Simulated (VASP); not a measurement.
Write the native input for VASP 6.6.1 that does the following.

- Task: single point
- Functional: PBEsol
- Potentials or basis: VASP PAW PBE potentials, release 64 (Bi_d)
- Cutoff: 500 eV
- k mesh: 16 × 16 × 16
- Occupations: gaussian, width 0.1 eV
- Spin: no spin polarisation
- Dipole correction: no
- Further INCAR settings: ALGO = Normal; EDIFF = 1e-06; NBANDS = 14

The structure of Bi lies in POSCAR:

```
Bi
1.0
   -1.8268026886      1.8268026886      1.8268026886
    1.8268026886     -1.8268026886      1.8268026886
    1.8268026886      1.8268026886     -1.8268026886
Bi
1
Direct
    0.0000000000      0.0000000000      0.0000000000
```

This isn't the form of Bi at room conditions, which is rhombohedral.

The input as run:

INCAR

```
SYSTEM = Bi
ALGO = Normal
EDIFF = 1E-6
ENCUT = 500
GGA = PS
GGA_COMPAT = .False.
ISIF = 2
ISMEAR = 0
LASPH = .True.
LCHARG = .False.
LREAL = .False.
LWAVE = .False.
NBANDS = 14
NELM = 120
PREC = Accurate
SIGMA = 0.1
```

KPOINTS

```
k-points
0
Gamma
  16 16 16
  0 0 0
```

Potentials or basis: VASP PAW PBE potentials, release 64 (Bi_d).

Command:

```sh
$ cat potpaw_PBE.64/Bi_d/POTCAR > POTCAR
$ mpirun -np 1 vasp_std > vasp.out
```

It gave:

```json
{
  "Pressure": "20.4 GPa",
  "Band gap on the k mesh": "zero (an odd number of electrons rules out a gap without spin polarisation)"
}
```

Caveat: the cell stands under pressure; the PAW data sets were made with another functional, which shifts forces and pressure a little; spin-orbit coupling is left out, which moves the levels of the heavy elements.

It took 17 s on 1 thread of Intel Xeon 8481C, on a shared host, peak memory 0.17 GiB.
